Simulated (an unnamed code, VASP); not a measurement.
**BaTiO3: VASP beside the unnamed code**

```
Ba Ti O
1.0
     3.97865    0.00000    0.00000
     0.00000    3.97865    0.00000
     0.00000    0.00000    3.97865
Ba Ti O
1 1 3
Direct
  0.50000 0.50000 0.50000
  0.00000 0.00000 0.00000
  0.50000 0.00000 0.00000
  0.00000 0.50000 0.00000
  0.00000 0.00000 0.50000
```

Alike in both runs: task single point; functional PBE; k mesh 8 × 8 × 8; occupations gaussian, width 0.02 eV; no spin polarisation.

|  | VASP | unnamed code |
| --- | --- | --- |
| version | VASP 6.6.1 | unnamed code |
| potentials or method | VASP PAW PBE potentials, release 64 (Ba_sv, Ti_sv, O_h) | scalar-relativistic, plane waves, PAW |
| plane-wave cutoff (eV) | 1340 | 420 |
| valence electrons in the cell | 40 | 40 |

The unnamed code gave:

| Quantity | Value |
| --- | --- |
| gap on the k mesh at the Fermi level (eV) | 1.85 |
| least direct gap on the mesh (eV) | 1.94 |
| pressure (GPa) | 5.3 |

**Question.** What did VASP give for the same quantities?

**Answer.** gap on the k mesh at the Fermi level (eV): 1.79; least direct gap on the mesh (eV): 1.91; pressure (GPa): 7.1.

With one functional, cell and mesh, what is left measures potentials, basis and numerics.

Neither program's run includes spin-orbit coupling.

Cost of the runs:

|  | VASP | unnamed code |
| --- | --- | --- |
| wall time | not given | 2.5 s |
| run on | 1 core | 1 thread |
| processor | Intel Xeon Platinum 8375C (Ice Lake) | Intel Xeon Platinum 8488C (Sapphire Rapids) |
| launch command | `mpirun -np 1 vasp_std > vasp.out` | `dft run input.yaml --threads 1 --pin off --max-ram 2560MiB --backend cpu --events-out ev --progress --plain --runs-dir out` |

Each run was timed once on a host shared with other jobs, which can slow it. A time includes anything else that the run computed. The unnamed code was a development build.
